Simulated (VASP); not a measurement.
# GaSb (F-43m) in VASP: single point with LDA

Aim: the single point of GaSb with LDA.

All numbers are computed with VASP 6.6.1; they aren't measurements. Logs are shortened: lines on timing, memory, paths and dates and some standing lists are left out, and cuts for length are marked.

**1. The cell of the first run**

Symmetry: F-43m, No. 216, cubic system. The conventional cell has a = 6.049 Å, b = 6.049 Å, c = 6.049 Å, α = 90.00°, β = 90.00°, γ = 90.00°. Ga (site symmetry -43m) has 4 Sb at 2.62 Å within 3.5 Å. Sb (site symmetry -43m) has 4 Ga at 2.62 Å within 3.5 Å.

**2. Single point, LDA**

File INCAR:

```
SYSTEM = GaSb
PREC     = Accurate       ! precision mode
ENCUT    = 500            ! plane-wave cutoff, eV
EDIFF    = 1E-6           ! SCF threshold, eV
ISMEAR   = 0              ! smearing method
SIGMA    = 0.1            ! smearing width, eV
LREAL    = .False.        ! projectors in reciprocal space
LASPH    = .True.         ! aspherical terms in the spheres
NELM     = 120            ! most SCF steps
ALGO     = Normal         ! electronic algorithm
ISIF     = 2              ! what is computed and relaxed
LWAVE    = .False.        ! write WAVECAR
LCHARG   = .True.         ! write CHGCAR
GGA      = CA             ! functional
LELF     = .True.         ! ELF
LVHAR    = .True.       
NBANDS   = 16             ! bands
GGA_COMPAT= .False.
```

File KPOINTS:

```
Automatic mesh
0
Gamma
  12 12 12
  0 0 0
```

File POSCAR:

```
GaSb
1.0
    0.0000000000      3.0243850670      3.0243850670
    3.0243850670      0.0000000000      3.0243850670
    3.0243850670      3.0243850670      0.0000000000
Ga Sb
1 1
Direct
    0.0000000000      0.0000000000      0.0000000000
    0.2500000000      0.2500000000      0.2500000000
```

Potentials or basis: VASP PAW LDA potentials, release 64 (Ga_d, Sb).

Run with:

```
$ cat potpaw_LDA.64/Ga_d/POTCAR potpaw_LDA.64/Sb/POTCAR > POTCAR
$ mpirun -np 1 vasp_std > vasp.out
```

OUTCAR:

```text
SYSTEM = GaSb
   PREC = Accurate
   ENCUT = 500
   EDIFF = 1E-6
   ISMEAR = 0
   LREAL = .False.
   LASPH = .True.
   NELM = 120
   ISIF = 2
   GGA = CA

 ion  position               nearest neighbor table
   1  0.000  0.000  0.000-   2 2.62   2 2.62   2 2.62   2 2.62
   2  0.250  0.250  0.250-   1 2.62   1 2.62   1 2.62   1 2.62

  LATTYP: Found a face centered cubic cell.
 ALAT       =     6.0487701340

  Lattice vectors:

 A1 = (   0.0000000000,   3.0243850670,   3.0243850670)
 A2 = (   3.0243850670,   0.0000000000,   3.0243850670)
 A3 = (   3.0243850670,   3.0243850670,   0.0000000000)

Analysis of symmetry for initial positions (statically):
=====================================================================
 Subroutine PRICEL returns:
 Original cell was already a primitive cell.

 Routine SETGRP: Setting up the symmetry group for a
 face centered cubic supercell.

 Subroutine GETGRP returns: Found 24 space group operations
 (whereof 24 operations were pure point group operations)
 out of a pool of 48 trial point group operations.

The static configuration has the point symmetry T_d .

Analysis of symmetry for dynamics (positions and initial velocities):
=====================================================================
 Subroutine PRICEL returns:
 Original cell was already a primitive cell.

 Routine SETGRP: Setting up the symmetry group for a
 face centered cubic supercell.

 Subroutine GETGRP returns: Found 24 space group operations
 (whereof 24 operations were pure point group operations)
 out of a pool of 48 trial point group operations.

The dynamic configuration has the point symmetry T_d .

 Subroutine INISYM returns: Found 24 space group operations
 (whereof 24 operations are pure point group operations),
 and found     1 'primitive' translations

----------------------------------------------------------------------------------------

                                     Primitive cell

  volume of cell :      55.3275

  direct lattice vectors                    reciprocal lattice vectors
     0.000000000  3.024385067  3.024385067    -0.165322864  0.165322864  0.165322864
     3.024385067  0.000000000  3.024385067     0.165322864 -0.165322864  0.165322864
     3.024385067  3.024385067  0.000000000     0.165322864  0.165322864 -0.165322864

  length of vectors
     4.277126380  4.277126380  4.277126380     0.286347599  0.286347599  0.286347599

  position of ions in fractional coordinates (direct lattice)
     0.000000000  0.000000000  0.000000000
     0.250000000  0.250000000  0.250000000

  ion indices of the primitive-cell ions
   primitive index   ion index
                 1           1
                 2           2

----------------------------------------------------------------------------------------

 KPOINTS: Automatic mesh

Automatic generation of k-mesh.
 Grid dimensions read from file:
 generate k-points for:   12   12   12

 Generating k-lattice:

  Cartesian coordinates                     Fractional coordinates (reciprocal lattice)
    -0.013776905  0.013776905  0.013776905     0.083333333  0.000000000  0.000000000
     0.013776905 -0.013776905  0.013776905     0.000000000  0.083333333  0.000000000
     0.013776905  0.013776905 -0.013776905     0.000000000  0.000000000  0.083333333

  Length of vectors
     0.023862300  0.023862300  0.023862300

  Shift w.r.t. Gamma in fractional coordinates (k-lattice)
     0.000000000  0.000000000  0.000000000

 Subroutine IBZKPT returns following result:
 ===========================================

 Found     72 irreducible k-points:

 Following reciprocal coordinates:
            Coordinates               Weight
  0.000000  0.000000  0.000000      1.000000
  0.083333  0.000000  0.000000      8.000000
  0.166667  0.000000  0.000000      8.000000
  0.250000  0.000000  0.000000      8.000000
  0.333333  0.000000  0.000000      8.000000
  0.416667  0.000000  0.000000      8.000000
[... 16 lines left out ...]
  0.500000  0.166667  0.000000     24.000000
 -0.416667  0.166667  0.000000     24.000000
 [... further k-points ...]
   k-points           NKPTS =     72   k-points in BZ     NKDIM =     72   number of bands    NBANDS=     16
   number of dos      NEDOS =    301   number of ions     NIONS =      2
   total plane-waves  NPLWV =  32768
   dimension x,y,z NGX =    32 NGY =   32 NGZ =   32
   dimension x,y,z NGXF=    64 NGYF=   64 NGZF=   64
   ions per type =               1   1
   NGX,Y,Z   is equivalent  to a cutoff of  12.44, 12.44, 12.44 a.u.
   NGXF,Y,Z  is equivalent  to a cutoff of  24.88, 24.88, 24.88 a.u.
 SYSTEM =  GaSb
   PREC   = accura    normal or accurate (medium, high low for compatibility)
   ISTART =      0    job   : 0-new  1-cont  2-samecut
   ICHARG =      2    charge: 1-file 2-atom 10-const
   ISPIN  =      1    spin polarized calculation?
   LNONCOLLINEAR =      F non collinear calculations
   LSORBIT =      F    spin-orbit coupling
   LASPH  =      T    aspherical Exc in radial PAW
   ENCUT  =  500.0 eV  36.75 Ry    6.06 a.u.   7.80  7.80  7.80*2*pi/ulx,y,z
   NELM   =    120;   NELMIN=  2; NELMDL= -5     # of ELM steps
   EDIFF  = 0.1E-05   stopping-criterion for ELM
   LREAL  =      F    real-space projection
   EDIFFG = 0.1E-04   stopping-criterion for IOM
   NSW    =      0    number of steps for IOM
   IBRION =     -1    ionic relax: 0-MD 1-quasi-New 2-CG
   NFREE  =      0    steps in history (QN), initial steepest desc. (CG)
   ISIF   =      2    stress and relaxation
   ISYM   =      2    0-nonsym 1-usesym 2-fastsym
   POTIM  = 0.5000    time-step for ionic-motion
   TEBEG  =    0.0;   TEEND  =   0.0 temperature during run
   PSTRESS=    0.0 pullay stress
   NELECT =      18.0000    total number of electrons
   NUPDOWN=      -1.0000    fix difference up-down
   EMIN   =  10.00;   EMAX   =-10.00  energy-range for DOS
   EFERMI =   0.00;   METHOD = LEGACY
   ISMEAR =     0;   SIGMA  =   0.10  broadening in eV -4-tet -1-fermi 0-gaus
   EFERMI_NEDOS =   21; number of points for ismear=-14 and -15
   IALGO  =     38    algorithm
   IMIX   =      4    mixing-type and parameters
     AMIX     =   0.40;   BMIX     =  1.00
     AMIX_MAG =   1.60;   BMIX_MAG =  1.00
  volume/ion in A,a.u.               =      27.66       186.68
  Fermi-wavevector in a.u.,A,eV,Ry     =   1.125949  2.127734 17.248927  1.267760
  Thomas-Fermi vector in A             =   2.262628
   LORBIT       =      0    0 simple, 1 ext, 2 COOP (PROOUT), +10 PAW based schemes
   GGA     = CA    functional components
   LHFCALC =     F    Hartree Fock is set to
   AEXX    =    0.0000 exact exchange contribution
   IVDW    =     0    specifies the selected vdW correction
   LEPSILON=     F    determine dielectric tensor
   LRPA    =     F    only Hartree local field effects (RPA)
 non-spin polarized calculation
 Gauss-broadening in eV      SIGMA  =   0.10
  energy-cutoff  :      500.00
  volume of cell :       55.33
 maximum number of plane-waves:      1424
   NGX = 15   NGY = 15   NGZ = 15

 number of electron      17.9999989 magnetization

 Free energy of the ion-electron system (eV)
  ---------------------------------------------------
  ext. energy  EPLUGINS =         0.00000000
  ---------------------------------------------------
  free energy    TOTEN  =        -8.67377385 eV

  energy without entropy =       -8.67369350  energy(sigma->0) =       -8.67373368

 E-fermi :   5.1259     XC(G=0):  -9.5446

 val. band max:        5.0362392999   @ k =   0.0000   0.0000   0.0000
 cond. band min:       5.1568023256   @ k =   0.0000   0.0000   0.0000
 fundamental gap:      0.1205630257
 Fermi energy:         5.1259325666

 k-point     1 :       0.0000    0.0000    0.0000
  band No.  band energies     occupation
      1     -10.1778      2.00000
      2     -10.1778      2.00000
      3     -10.1778      2.00000
      4     -10.1230      2.00000
      5     -10.1230      2.00000
      6      -6.7223      2.00000
[... 8 lines left out ...]
     15      13.6584      0.00000
     16      13.6584      0.00000

 k-point     2 :       0.0833    0.0000    0.0000
  band No.  band energies     occupation
      1     -10.1800      2.00000
      2     -10.1768      2.00000
      3     -10.1768      2.00000
      4     -10.1232      2.00000
      5     -10.1232      2.00000
      6      -6.6478      2.00000
[... 8 lines left out ...]
     15      13.1054      0.00000
     16      13.1054      0.00000

 k-point     3 :       0.1667    0.0000    0.0000
  band No.  band energies     occupation
      1     -10.1858      2.00000
      2     -10.1744      2.00000
      3     -10.1744      2.00000
      4     -10.1234      2.00000
      5     -10.1234      2.00000
      6      -6.4287      2.00000
[... 8 lines left out ...]
     15      12.6176      0.00000
     16      12.6176      0.00000

 k-point     4 :       0.2500    0.0000    0.0000
  band No.  band energies     occupation
      1     -10.1938      2.00000
      2     -10.1712      2.00000
      3     -10.1712      2.00000
      4     -10.1236      2.00000
      5     -10.1236      2.00000
      6      -6.0802      2.00000
[... 8 lines left out ...]
     15      12.5994      0.00000
     16      12.5994      0.00000
[... 324 lines left out ...]
 k-point    22 :       0.4167    0.1667    0.0000
  band No.  band energies     occupation
      1     -10.2097      2.00000
      2     -10.1642      2.00000
      3     -10.1624      2.00000
      4     -10.1274      2.00000
      5     -10.1216      2.00000
      6      -5.2461      2.00000
[... 8 lines left out ...]
     15      14.3090      0.00000
     16      14.9322      0.00000

 k-point    23 :       0.5000    0.1667    0.0000
  band No.  band energies     occupation
      1     -10.2125      2.00000
      2     -10.1633      2.00000
      3     -10.1616      2.00000
      4     -10.1263      2.00000
      5     -10.1222      2.00000
      6      -4.8742      2.00000
[... 8 lines left out ...]
     15      14.8587      0.00000
     16      14.9988      0.00000

 k-point    24 :      -0.4167    0.1667    0.0000
  band No.  band energies     occupation
      1     -10.2123      2.00000
      2     -10.1633      2.00000
      3     -10.1622      2.00000
      4     -10.1250      2.00000
      5     -10.1233      2.00000
      6      -4.8119      2.00000
[... 8 lines left out ...]
     15      13.7305      0.00000
     16      14.1604      0.00000

 [... further k-points ...]

------------------------ aborting loop because EDIFF is reached ----------------------------------------

  FORCE on cell =-STRESS in cart. coord.  units (eV):
  Direction    XX          YY          ZZ          XY          YZ          ZX
  --------------------------------------------------------------------------------------
  -------------------------------------------------------------------------------------
  Total        0.0662403      0.0662403      0.0662403     -0.0000000     -0.0000000      0.0000000
  in kB        1.9181895      1.9181895      1.9181895     -0.0000000     -0.0000000      0.0000000
  external PRESSURE =       1.9181895 kB  Pullay stress =       0.0000000 kB

 VOLUME and BASIS-vectors are now :
 -----------------------------------------------------------------------------
  energy-cutoff  :      500.00
  volume of cell :       55.33
      direct lattice vectors                 reciprocal lattice vectors
     0.000000000  3.024385067  3.024385067    -0.165322864  0.165322864  0.165322864
     3.024385067  0.000000000  3.024385067     0.165322864 -0.165322864  0.165322864
     3.024385067  3.024385067  0.000000000     0.165322864  0.165322864 -0.165322864

 POSITION                                       TOTAL-FORCE (eV/Angst)
 -----------------------------------------------------------------------------------
      0.00000      0.00000      0.00000         0.000000      0.000000      0.000000
      1.51219      1.51219      1.51219        -0.000000     -0.000000     -0.000000
 -----------------------------------------------------------------------------------
    total drift:                                0.000000      0.000000      0.000001

  FREE ENERGIE OF THE ION-ELECTRON SYSTEM (eV)
  ---------------------------------------------------
  free  energy   TOTEN  =        -8.6737738520 eV

  energy  without entropy=       -8.6736934994  energy(sigma->0) =       -8.67373368
```

Wall time 25 s (1 thread of Intel Xeon 8481C, shared host); peak memory 0.2 GiB.

Results:

```yaml
Free_energy: -8.6738 eV
Pressure: 0.2 GPa
Band_gap_on_the_k_mesh: 0.12 eV
```

Caveat: semilocal functionals underestimate gaps, and a narrow one can read as zero; spin-orbit coupling is left out, which moves the levels of the heavy elements. A k mesh can miss the band edges.
